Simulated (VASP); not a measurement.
# KZnF3 (Cmcm) in VASP: relaxation of cell and atoms with PBE

Aim: the relaxation of cell and atoms of KZnF3 with PBE.

Program: VASP 6.6.1. These are calculated values, not measurements. Logs are shortened: lines on timing, memory, paths and dates and some standing lists are left out, and cuts for length are marked.

## 1. The cell of the first run

The structure is orthorhombic, space group Cmcm (No. 63). Conventional cell: a = 3.213 Å, b = 11.179 Å, c = 7.913 Å, α = 90.00°, β = 90.00°, γ = 90.00°. Within 3.5 Å of K (site symmetry m2m) lie 9 F at 2.67 to 3.45 Å and 2 K at 3.21 Å and 2 Zn at 3.47 Å. Within 2.7 Å of Zn (site symmetry 2/m) lie 6 F at 2.07 to 2.11 Å. Within 2.7 Å of F (site symmetry m2m) lie 2 Zn at 2.07 Å and 2 K at 2.67 Å. Within 2.8 Å of F (site symmetry m) lie 2 Zn at 2.11 Å and 3 K at 2.72 to 2.76 Å and 1 F at 2.73 Å.

## 2. Relaxation of cell and atoms, PBE

The input, INCAR:

```
PREC = Accurate
ENCUT = 600
EDIFF = 1E-7
ISMEAR = 0
SIGMA = 0.02
LREAL = F
LASPH = T
NELM = 100
ALGO = Normal
ISIF = 3
LWAVE = F
LCHARG = F
GGA = PE
IBRION = 2
NSW = 100
EDIFFG = -0.01
KPAR = 2
```

The input, KPOINTS:

```
regular mesh
0
Gamma
  8 8 4
```

The input, POSCAR:

```
KZnF3
1.0
    1.6064229779     -5.5895130239      0.0000000000
    1.6064229779      5.5895130239      0.0000000000
    0.0000000000      0.0000000000      7.9131166993
K Zn F
2 2 6
Direct
    0.7444870876      0.2555129124      0.2500000000
    0.2555129124      0.7444870876      0.7500000000
    0.0000000000      0.0000000000      0.0000000000
    0.0000000000      0.0000000000      0.5000000000
    0.9468168731      0.0531831269      0.7500000000
    0.0531831269      0.9468168731      0.2500000000
    0.3817936187      0.6182063813      0.4559844777
    0.6182063813      0.3817936187      0.5440155223
    0.3817936187      0.6182063813      0.0440155223
    0.6182063813      0.3817936187      0.9559844777
```

Potentials or basis: VASP PAW PBE potentials, release 64 (K_sv, Zn, F).

Command:

```sh
> cat potpaw_PBE.64/K_sv/POTCAR potpaw_PBE.64/Zn/POTCAR potpaw_PBE.64/F/POTCAR > POTCAR
> mpirun -np 2 vasp_std > vasp.out
```

OUTCAR:

```text
PREC = Accurate
   ENCUT = 600
   EDIFF = 1E-7
   ISMEAR = 0
   LREAL = F
   LASPH = T
   NELM = 100
   ISIF = 3
   GGA = PE
   IBRION = 2
   NSW = 100
   EDIFFG = -0.01

 ion  position               nearest neighbor table
   1  0.744  0.256  0.250-   6 2.67   6 2.67  10 2.72   8 2.72   7 2.76   7 2.76   9 2.76   9 2.76

   2  0.256  0.744  0.750-   5 2.67   5 2.67   9 2.72   7 2.72  10 2.76   8 2.76   8 2.76  10 2.76

   3  0.000  0.000  0.000-   5 2.07   6 2.07  10 2.11   9 2.11  10 2.11   9 2.11
   4  0.000  0.000  0.500-   5 2.07   6 2.07   8 2.11   7 2.11   8 2.11   7 2.11
   5  0.947  0.053  0.750-   3 2.07   4 2.07   2 2.67   2 2.67
   6  0.053  0.947  0.250-   3 2.07   4 2.07   1 2.67   1 2.67
   7  0.382  0.618  0.456-   4 2.11   4 2.11   2 2.72   1 2.76   1 2.76
   8  0.618  0.382  0.544-   4 2.11   4 2.11   1 2.72   2 2.76   2 2.76
   9  0.382  0.618  0.044-   3 2.11   3 2.11   2 2.72   1 2.76   1 2.76
  10  0.618  0.382  0.956-   3 2.11   3 2.11   1 2.72   2 2.76   2 2.76

  LATTYP: Found a base centered orthorhombic cell.
 ALAT       =     3.2128459558
 B/A-ratio  =     3.4794777595
 C/A-ratio  =     2.4629617505

  Lattice vectors:

 A1 = (   1.6064229779,  -5.5895130239,   0.0000000000)
 A2 = (   1.6064229779,   5.5895130239,   0.0000000000)
 A3 = (   0.0000000000,   0.0000000000,   7.9131166993)

Analysis of symmetry for initial positions (statically):
=====================================================================
 Subroutine PRICEL returns:
 Original cell was already a primitive cell.

 Routine SETGRP: Setting up the symmetry group for a
 base centered orthorhombic supercell.

 Subroutine GETGRP returns: Found  8 space group operations
 (whereof  4 operations were pure point group operations)
 out of a pool of  8 trial point group operations.

The static configuration has the point symmetry C_2h.
 The point group associated with its full space group is D_2h.

Analysis of symmetry for dynamics (positions and initial velocities):
=====================================================================
 Subroutine PRICEL returns:
 Original cell was already a primitive cell.

 Routine SETGRP: Setting up the symmetry group for a
 base centered orthorhombic supercell.

 Subroutine GETGRP returns: Found  8 space group operations
 (whereof  4 operations were pure point group operations)
 out of a pool of  8 trial point group operations.

The dynamic configuration has the point symmetry C_2h.
 The point group associated with its full space group is D_2h.

 Subroutine INISYM returns: Found  8 space group operations
 (whereof  4 operations are pure point group operations),
 and found     1 'primitive' translations

----------------------------------------------------------------------------------------

                                     Primitive cell

  volume of cell :     142.1057

  direct lattice vectors                    reciprocal lattice vectors
     1.606422978 -5.589513024  0.000000000     0.311250528 -0.089453231  0.000000000
     1.606422978  5.589513024  0.000000000     0.311250528  0.089453231  0.000000000
     0.000000000  0.000000000  7.913116699     0.000000000  0.000000000  0.126372457

  length of vectors
     5.815776013  5.815776013  7.913116699     0.323849922  0.323849922  0.126372457

  position of ions in fractional coordinates (direct lattice)
     0.744487088  0.255512912  0.250000000
     0.255512912  0.744487088  0.750000000
     0.000000000  0.000000000  0.000000000
     0.000000000  0.000000000  0.500000000
     0.946816873  0.053183127  0.750000000
     0.053183127  0.946816873  0.250000000
     0.381793619  0.618206381  0.455984478
     0.618206381  0.381793619  0.544015522
     0.381793619  0.618206381  0.044015522
     0.618206381  0.381793619  0.955984478

  ion indices of the primitive-cell ions
   primitive index   ion index
                 1           1
                 2           2
                 3           3
                 4           4
                 5           5
                 6           6
                 7           7
                 8           8
                 9           9
                10          10

----------------------------------------------------------------------------------------

 KPOINTS: regular mesh

Automatic generation of k-mesh.
 Grid dimensions read from file:
 generate k-points for:    8    8    4

 Generating k-lattice:

  Cartesian coordinates                     Fractional coordinates (reciprocal lattice)
     0.038906316 -0.011181654  0.000000000     0.125000000  0.000000000  0.000000000
     0.038906316  0.011181654  0.000000000     0.000000000  0.125000000  0.000000000
     0.000000000  0.000000000  0.031593114     0.000000000  0.000000000  0.250000000

  Length of vectors
     0.040481240  0.040481240  0.031593114

  Shift w.r.t. Gamma in fractional coordinates (k-lattice)
     0.000000000  0.000000000  0.000000000

 Subroutine IBZKPT returns following result:
 ===========================================

 Found     63 irreducible k-points:

 Following reciprocal coordinates:
            Coordinates               Weight
  0.000000  0.000000  0.000000      1.000000
  0.125000  0.000000  0.000000      4.000000
  0.250000  0.000000  0.000000      4.000000
  0.375000  0.000000  0.000000      4.000000
  0.500000  0.000000  0.000000      2.000000
  0.125000  0.125000  0.000000      2.000000
[... 16 lines left out ...]
  0.125000  0.000000  0.250000      8.000000
  0.250000  0.000000  0.250000      8.000000
 [... further k-points ...]
   k-points           NKPTS =     63   k-points in BZ     NKDIM =     63   number of bands    NBANDS=     50
   number of dos      NEDOS =    301   number of ions     NIONS =     10
   total plane-waves  NPLWV = 147456
   dimension x,y,z NGX =    48 NGY =   48 NGZ =   64
   dimension x,y,z NGXF=    96 NGYF=   96 NGZF=  128
   ions per type =               2   2   6
   NGX,Y,Z   is equivalent  to a cutoff of  13.72, 13.72, 13.45 a.u.
   NGXF,Y,Z  is equivalent  to a cutoff of  27.44, 27.44, 26.89 a.u.
 SYSTEM =  unknown system
   PREC   = accura    normal or accurate (medium, high low for compatibility)
   ISTART =      0    job   : 0-new  1-cont  2-samecut
   ICHARG =      2    charge: 1-file 2-atom 10-const
   ISPIN  =      1    spin polarized calculation?
   LNONCOLLINEAR =      F non collinear calculations
   LSORBIT =      F    spin-orbit coupling
   LASPH  =      T    aspherical Exc in radial PAW
   ENCUT  =  600.0 eV  44.10 Ry    6.64 a.u.  11.62 11.62 15.80*2*pi/ulx,y,z
   NELM   =    100;   NELMIN=  2; NELMDL= -5     # of ELM steps
   EDIFF  = 0.1E-06   stopping-criterion for ELM
   LREAL  =      F    real-space projection
   EDIFFG = -.1E-01   stopping-criterion for IOM
   NSW    =    100    number of steps for IOM
   IBRION =      2    ionic relax: 0-MD 1-quasi-New 2-CG
   NFREE  =      1    steps in history (QN), initial steepest desc. (CG)
   ISIF   =      3    stress and relaxation
   ISYM   =      2    0-nonsym 1-usesym 2-fastsym
   POTIM  = 0.5000    time-step for ionic-motion
   TEBEG  =    0.0;   TEEND  =   0.0 temperature during run
   PSTRESS=    0.0 pullay stress
   NELECT =      84.0000    total number of electrons
   NUPDOWN=      -1.0000    fix difference up-down
   EMIN   =  10.00;   EMAX   =-10.00  energy-range for DOS
   EFERMI =   0.00;   METHOD = LEGACY
   ISMEAR =     0;   SIGMA  =   0.02  broadening in eV -4-tet -1-fermi 0-gaus
   EFERMI_NEDOS =   21; number of points for ismear=-14 and -15
   IALGO  =     38    algorithm
   IMIX   =      4    mixing-type and parameters
     AMIX     =   0.40;   BMIX     =  1.00
     AMIX_MAG =   1.60;   BMIX_MAG =  1.00
  volume/ion in A,a.u.               =      14.21        95.90
  Fermi-wavevector in a.u.,A,eV,Ry     =   1.373928  2.596348 25.683437  1.887679
  Thomas-Fermi vector in A             =   2.499401
   LORBIT       =      0    0 simple, 1 ext, 2 COOP (PROOUT), +10 PAW based schemes
   GGA     = PE    functional components
   LHFCALC =     F    Hartree Fock is set to
   AEXX    =    0.0000 exact exchange contribution
   IVDW    =     0    specifies the selected vdW correction
   LEPSILON=     F    determine dielectric tensor
   LRPA    =     F    only Hartree local field effects (RPA)
 conjugate gradient relaxation of ions
 non-spin polarized calculation
 Gauss-broadening in eV      SIGMA  =   0.02
  energy-cutoff  :      600.00
  volume of cell :      142.11
 maximum number of plane-waves:      4776
 NGX is ok and might be reduce to    48

--------------------------------------- Ionic step        1  -------------------------------------------

 number of electron      84.0000019 magnetization

 Free energy of the ion-electron system (eV)
  ---------------------------------------------------
  ext. energy  EPLUGINS =         0.00000000
  ---------------------------------------------------
  free energy    TOTEN  =       -40.20528210 eV

  energy without entropy =      -40.20528210  energy(sigma->0) =      -40.20528210

------------------------ aborting loop because EDIFF is reached ----------------------------------------

  FORCE on cell =-STRESS in cart. coord.  units (eV):
  Direction    XX          YY          ZZ          XY          YZ          ZX
  --------------------------------------------------------------------------------------
  -------------------------------------------------------------------------------------
  Total        0.1470281      0.3209519     -0.3272347      0.0000000     -0.0000000      0.0000000
  in kB        1.6576756      3.6185877     -3.6894229      0.0000000     -0.0000000      0.0000000
  external PRESSURE =       0.5289468 kB  Pullay stress =       0.0000000 kB
[... 249 lines left out ...]
  energy  without entropy=      -40.2076505801  energy(sigma->0) =      -40.20765058

--------------------------------------- Ionic step        7  -------------------------------------------

 number of electron      84.0000029 magnetization

 Free energy of the ion-electron system (eV)
  ---------------------------------------------------
  ext. energy  EPLUGINS =         0.00000000
  ---------------------------------------------------
  free energy    TOTEN  =       -40.20772800 eV

  energy without entropy =      -40.20772800  energy(sigma->0) =      -40.20772800

 E-fermi :  -1.5491     XC(G=0):  -9.5176

 val. band max:       -1.6752893214   @ k =   0.5000   0.0000   0.0000
 cond. band min:       2.4891869802   @ k =   0.0000   0.0000   0.0000
 fundamental gap:      4.1644763016
 Fermi energy:        -1.5490755931

 k-point     1 :       0.0000    0.0000    0.0000
  band No.  band energies     occupation
      1     -28.4472      2.00000
      2     -28.4247      2.00000
      3     -22.4249      2.00000
      4     -22.2785      2.00000
      5     -22.0710      2.00000
      6     -21.9933      2.00000
[... 1261 lines left out ...]
     49       8.6974      0.00000
     50       8.9564      0.00000

 [... further k-points ...]
[... 5 lines left out ...]
  --------------------------------------------------------------------------------------
  -------------------------------------------------------------------------------------
  Total       -0.0101456      0.0319803      0.0296172      0.0000000      0.0000000      0.0000000
  in kB       -0.1144704      0.3608244      0.3341624      0.0000000      0.0000000      0.0000000
  external PRESSURE =       0.1935055 kB  Pullay stress =       0.0000000 kB
[... 25 lines left out ...]
  FREE ENERGIE OF THE ION-ELECTRON SYSTEM (eV)
  ---------------------------------------------------
  free  energy   TOTEN  =       -40.2077279952 eV

  energy  without entropy=      -40.2077279952  energy(sigma->0) =      -40.20772800

 reached required accuracy - stopping structural energy minimisation
```

Run time: 25 min. Hardware: 2 MPI ranks of Intel Xeon 6975P-C (Granite Rapids), shared host; peak memory 0.71 GiB.

What came out:

```yaml
Free_energy: -40.2077 eV
Relaxed_volume: 14.20 Å³/atom
Relaxed_cell: a = 5.840 Å, b = 5.840 Å, c = 7.868 Å, α = 90.00°, β = 90.00°, γ = 148.06°
Space_group_after_relaxing_to_0.1_Å: Cmcm (No. 63)
Energy_gained_by_relaxing: 0.2 meV/atom
Ionic_steps: 7
Pressure_after_relaxing: 0.0 GPa
Largest_force_after_relaxing: 0.010 eV/Å
Band_gap_on_the_k_mesh: 4.16 eV (least direct gap 4.38 eV)
```

Forces on the atoms (eV/Å):
```
K    0.000 -0.010  0.000
K    0.000  0.010  0.000
Zn   0.000  0.000  0.000
Zn   0.000  0.000  0.000
F    0.000  0.002  0.000
F    0.000 -0.002  0.000
F    0.000 -0.003  0.005
F    0.000  0.003 -0.005
F    0.000 -0.003 -0.005
F    0.000  0.003  0.005
```

Step by step:
```
step  energy change (eV)  largest force (eV/Å)  pressure (GPa)  volume (Å³)
   1              0.0000                0.0445            0.05       142.11
   2             -0.0013                0.0260           -0.05       142.20
   3             -0.0020                0.0212           -0.17       142.34
   4             -0.0024                0.0134            0.02       141.99
   5             -0.0024                0.0130            0.05       141.94
   6             -0.0024                0.0132            0.04       141.96
   7             -0.0024                0.0096            0.02       142.00
```

Final structure:
```xyz
10
Lattice="1.6070 -5.6150 0.0000 1.6070 5.6150 0.0000 0.0000 0.0000 7.8685" Properties=species:S:1:pos:R:3 pbc="T T T"
K     1.6070   -2.7523    1.9671
K     1.6070    2.7523    5.9014
Zn    1.6070    5.6150    0.0000
Zn    1.6070    5.6150    3.9342
F     1.6070   -5.0203    5.9014
F     1.6070    5.0203    1.9671
F     1.6070    1.3321    3.5906
F     1.6070   -1.3321    4.2779
F     1.6070    1.3321    0.3437
F     1.6070   -1.3321    7.5248
```
